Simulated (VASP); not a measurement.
VSi53 (a cell with a defect): electric field gradients with PBE

VSi53 (a cell with a defect):

```xyz
54
Lattice="0.0000 8.1407 8.1407 8.1407 0.0000 8.1407 8.1407 8.1407 0.0000" Properties=species:S:1:pos:R:3 pbc="T T T"
V     4.0703    4.0703    4.0703
Si    6.7839    6.7839    4.0703
Si    9.4975    9.4975    4.0703
Si    6.7839    4.0703    6.7839
Si    9.4975    6.7839    6.7839
Si   12.2110    9.4975    6.7839
Si    9.4975    4.0703    9.4975
Si   12.2110    6.7839    9.4975
Si   14.9246    9.4975    9.4975
Si    4.0703    6.7839    6.7839
Si    6.7839    9.4975    6.7839
Si    9.4975   12.2110    6.7839
Si    6.7839    6.7839    9.4975
Si    9.4975    9.4975    9.4975
Si   12.2110   12.2110    9.4975
Si    9.4975    6.7839   12.2110
Si   12.2110    9.4975   12.2110
Si   14.9246   12.2110   12.2110
Si    4.0703    9.4975    9.4975
Si    6.7839   12.2110    9.4975
Si    9.4975   14.9246    9.4975
Si    6.7839    9.4975   12.2110
Si    9.4975   12.2110   12.2110
Si   12.2110   14.9246   12.2110
Si    9.4975    9.4975   14.9246
Si   12.2110   12.2110   14.9246
Si   14.9246   14.9246   14.9246
Si    2.7136    2.7136    2.7136
Si    5.4271    5.4271    2.7136
Si    8.1407    8.1407    2.7136
Si    5.4271    2.7136    5.4271
Si    8.1407    5.4271    5.4271
Si   10.8542    8.1407    5.4271
Si    8.1407    2.7136    8.1407
Si   10.8542    5.4271    8.1407
Si   13.5678    8.1407    8.1407
Si    2.7136    5.4271    5.4271
Si    5.4271    8.1407    5.4271
Si    8.1407   10.8542    5.4271
Si    5.4271    5.4271    8.1407
Si    8.1407    8.1407    8.1407
Si   10.8542   10.8542    8.1407
Si    8.1407    5.4271   10.8542
Si   10.8542    8.1407   10.8542
Si   13.5678   10.8542   10.8542
Si    2.7136    8.1407    8.1407
Si    5.4271   10.8542    8.1407
Si    8.1407   13.5678    8.1407
Si    5.4271    8.1407   10.8542
Si    8.1407   10.8542   10.8542
Si   10.8542   13.5678   10.8542
Si    8.1407    8.1407   13.5678
Si   10.8542   10.8542   13.5678
Si   13.5678   13.5678   13.5678
```

* Program: VASP 6.6.1
* Task: electric field gradients
* Functional: PBE
* Potentials or basis: VASP PAW PBE potentials, release 64 (V_sv, Si)
* Cutoff: 520 eV
* k mesh: 2 × 2 × 2
* Occupations: fermi-dirac, width 0.01 eV
* Spin: no spin polarisation
* Dipole correction: no
* Charge: 2
* Further INCAR settings: LREAL = Auto; ALGO = Normal; EDIFF = 1e-08; NBANDS = 146; NELECT = 223.0

The largest force is 0.807 eV/Å and the largest electric field gradient by atom is V -0.0; Si +12.5, -0.9, +0.1, -0.3, -24.4, +7.6, +0.9, -0.0, -0.1 (each value once) V/Å².

Forces in eV/Å, atoms in the order of the input:
```
V    0.000  0.000  0.000
Si   0.057  0.057  0.224
Si  -0.057 -0.057  0.224
Si   0.057  0.224  0.057
Si  -0.013  0.013  0.013
Si  -0.224 -0.057  0.057
Si  -0.057  0.224 -0.057
Si  -0.224  0.057 -0.057
Si  -0.007  0.007  0.007
Si   0.224  0.057  0.057
Si   0.013 -0.013  0.013
Si  -0.057 -0.224  0.057
Si   0.013  0.013 -0.013
Si  -0.013 -0.013 -0.013
Si   0.000  0.000  0.003
Si  -0.057  0.057 -0.224
Si   0.000  0.003  0.000
Si  -0.003  0.000  0.000
Si   0.224 -0.057 -0.057
Si   0.057 -0.224 -0.057
Si   0.007 -0.007  0.007
Si   0.057 -0.057 -0.224
Si   0.003  0.000  0.000
Si   0.000 -0.003  0.000
Si   0.007  0.007 -0.007
Si   0.000  0.000 -0.003
Si  -0.007 -0.007 -0.007
Si  -0.466 -0.466 -0.466
Si   0.466  0.466 -0.466
Si   0.000  0.000 -0.148
Si   0.466 -0.466  0.466
Si   0.010 -0.016 -0.016
Si   0.016 -0.010 -0.016
Si   0.000 -0.148  0.000
Si   0.016 -0.016 -0.010
Si   0.148  0.000  0.000
Si  -0.466  0.466  0.466
Si  -0.016  0.010 -0.016
Si  -0.010  0.016 -0.016
Si  -0.016 -0.016  0.010
Si   0.000  0.000  0.000
Si   0.016  0.016  0.010
Si  -0.010 -0.016  0.016
Si   0.016  0.010  0.016
Si  -0.006  0.006  0.006
Si  -0.148  0.000  0.000
Si  -0.016  0.016 -0.010
Si   0.000  0.148  0.000
Si  -0.016 -0.010  0.016
Si   0.010  0.016  0.016
Si   0.006 -0.006  0.006
Si   0.000  0.000  0.148
Si   0.006  0.006 -0.006
Si  -0.006 -0.006 -0.006
```

Levels at points of the mesh, in eV from the Fermi level:
| k point | band 110 | band 111 | band 112 | band 113 | band 114 | band 115 |
| --- | --- | --- | --- | --- | --- | --- |
| (0.00, 0.00, 0.00) | 0.07 | 0.07 | 0.25 | 0.25 | 0.25 | 1.26 |
| (0.50, 0.00, 0.00) | -0.27 | -0.02 | -0.02 | 0.28 | 0.28 | 0.74 |
| (0.50, 0.50, 0.00) | -0.29 | -0.24 | -0.16 | 0.15 | 0.51 | 0.75 |

Electric field gradients, principal values (V/Å²):
```
 atom   least  middle  greatest (by size)
  1 V   0.003   0.003              -0.007
 2 Si  -5.110  -7.358              12.469
 3 Si  -5.110  -7.358              12.468
 4 Si  -5.110  -7.358              12.469
 5 Si   0.444   0.444              -0.888
 6 Si  -5.110  -7.358              12.468
 7 Si  -5.110  -7.358              12.468
 8 Si  -5.110  -7.358              12.468
 9 Si  -0.048  -0.048               0.096
10 Si  -5.110  -7.358              12.469
11 Si   0.444   0.444              -0.888
12 Si  -5.110  -7.358              12.468
13 Si   0.444   0.444              -0.888
14 Si   0.444   0.444              -0.888
15 Si   0.038   0.253              -0.291
16 Si  -5.110  -7.358              12.468
17 Si   0.038   0.253              -0.291
18 Si   0.039   0.253              -0.292
19 Si  -5.110  -7.358              12.468
20 Si  -5.110  -7.358              12.468
21 Si  -0.048  -0.048               0.096
22 Si  -5.110  -7.358              12.468
23 Si   0.038   0.253              -0.291
24 Si   0.039   0.253              -0.292
25 Si  -0.048  -0.048               0.096
26 Si   0.039   0.253              -0.292
27 Si  -0.048  -0.048               0.097
28 Si  12.176  12.176             -24.353
29 Si  12.176  12.177             -24.353
30 Si  -3.666  -3.896               7.563
31 Si  12.176  12.177             -24.353
32 Si  -0.271  -0.645               0.915
33 Si  -0.271  -0.645               0.916
34 Si  -3.666  -3.896               7.563
35 Si  -0.271  -0.645               0.916
36 Si  -3.666  -3.896               7.562
37 Si  12.176  12.177             -24.353
38 Si  -0.271  -0.645               0.915
39 Si  -0.271  -0.645               0.916
40 Si  -0.271  -0.645               0.915
41 Si   0.000   0.000               0.000
42 Si  -0.271  -0.645               0.915
43 Si  -0.271  -0.645               0.916
44 Si  -0.271  -0.645               0.915
45 Si   0.075   0.075              -0.149
46 Si  -3.666  -3.896               7.563
47 Si  -0.271  -0.645               0.916
48 Si  -3.666  -3.896               7.562
49 Si  -0.271  -0.645               0.916
50 Si  -0.271  -0.645               0.915
51 Si   0.075   0.075              -0.149
52 Si  -3.666  -3.896               7.562
53 Si   0.075   0.075              -0.149
54 Si   0.075   0.075              -0.149
```

It took 32 min on 1 thread of Intel Xeon 8481C, on a shared host, peak memory 1.4 GiB.

Caveat: the cell carries a net charge on a neutralising background, which shifts energy and pressure; the cell is charged against a uniform background, so pressure and absolute levels hang on convention; without QUAD_EFG the Cq values of the log hold for a quadrupole moment of 1 mb, not for the nuclei; an odd number of electrons without spin polarisation forces a metal; a magnetic or distorted state may lie lower.
